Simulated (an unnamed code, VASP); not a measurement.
**Two plane-wave programs on Li16C**

```
Li C
1.0
     6.98000    0.00000    0.00000
     0.00000    6.98000    0.00000
     0.00000    0.00000    6.98000
Li C
16 1
Direct
  0.00004 0.97028 0.03318
  0.50014 0.96980 0.97654
  0.00004 0.52953 0.03315
  0.00013 0.05794 0.40309
  0.27972 0.24998 0.21694
  0.50014 0.53014 0.97645
  0.50005 0.03738 0.54128
  0.72056 0.24998 0.21698
  0.00013 0.44202 0.40319
  0.28031 0.74992 0.27353
  0.19206 0.24991 0.84704
  0.50005 0.46251 0.54130
  0.71980 0.74992 0.27366
  0.80805 0.24991 0.84688
  0.21274 0.74997 0.70882
  0.78745 0.74997 0.70878
  0.00013 0.24991 0.12500
```

Alike in both runs: functional PBE; dispersion D3(BJ); k mesh 4 × 4 × 4; occupations fermi-dirac, width 0.05 eV; no spin polarisation.

The unnamed code relaxed the structure, and its values are those at the end. VASP's run is a single point on that final structure, the one shown.

|  | VASP | unnamed code |
| --- | --- | --- |
| version | VASP 6.6.1 | unnamed code |
| potentials or method | VASP PAW PBE potentials, release 64 (Li_sv, C) | scalar-relativistic, plane waves, PAW |
| plane-wave cutoff (eV) | 520 | 420 |
| valence electrons in the cell | 52 | 52 |

VASP gave:

```
rms of the force components (eV/Å) : 0.005
```

Which values does the unnamed code return?

rms of the force components (eV/Å): 0.004.

Noted on VASP's run: the cutoff is under 1.25 times that of the potentials, so the pressure is a little rough.

Cost of the runs:

- unnamed code: 193 s of wall time on 2 threads of an Intel Xeon at 2.5 GHz (Skylake/Cascade Lake), started by `dft run input.yaml --threads 2 --pin off --max-ram 5120MiB --backend cpu --events-out ev --progress --plain --runs-dir out`.

Each run was timed once on a host shared with other jobs, which can slow it. The unnamed code's time covers its whole relaxation, of 6 steps. The unnamed code was a development build. These times show the scale of the cost.
